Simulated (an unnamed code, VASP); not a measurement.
WS3: VASP beside the unnamed code

```
CELL_PARAMETERS angstrom
4.79582 0.00000 0.00000
0.00000 4.79582 0.00000
0.00000 0.00000 4.79582
ATOMIC_POSITIONS crystal
W 0.00000 0.00000 0.00000
S 0.00000 0.00000 0.50000
S 0.00000 0.50000 0.00000
S 0.50000 0.00000 0.00000
```

Alike in both runs: task single point; functional PBEsol; k mesh 4 × 4 × 4; occupations gaussian, width 0.1 eV; collinear spin.

|  | VASP | unnamed code |
| --- | --- | --- |
| version | VASP 6.6.1 | unnamed code |
| potentials or method | VASP PAW PBE potentials, release 64 (W_sv, S) | scalar-relativistic, plane waves, PAW |
| plane-wave cutoff (eV) | 500 | 420 |
| valence electrons in the cell | 32 | 32 |

```csv
,VASP,unnamed code,unnamed code less VASP
gap on the k mesh at the Fermi level (eV),none,none,-
pressure (GPa),-8.4,-8.4,-0.02
```

VASP's potentials were made for PBE, not for PBEsol. A gap of «none» marks a metal or a gap that the smearing closes. The functional is the same, so the differences come from potentials, cutoffs and numerics. The unnamed code's warnings: no starting moments.

Neither program's run includes spin-orbit coupling.

Cost of the runs:

- unnamed code: 6.7 s of wall time on 2 threads of an Intel Xeon at 2.5 GHz (Skylake/Cascade Lake), started by `dft run input.yaml --threads 2 --pin off --max-ram 6144MiB --backend cpu --events-out ev --progress --plain --runs-dir out`.

Each time is that of a single run on a host shared with other jobs, which can slow it. A run may also have computed things that aren't shown. The unnamed code was a development build. These times show the scale of the cost.
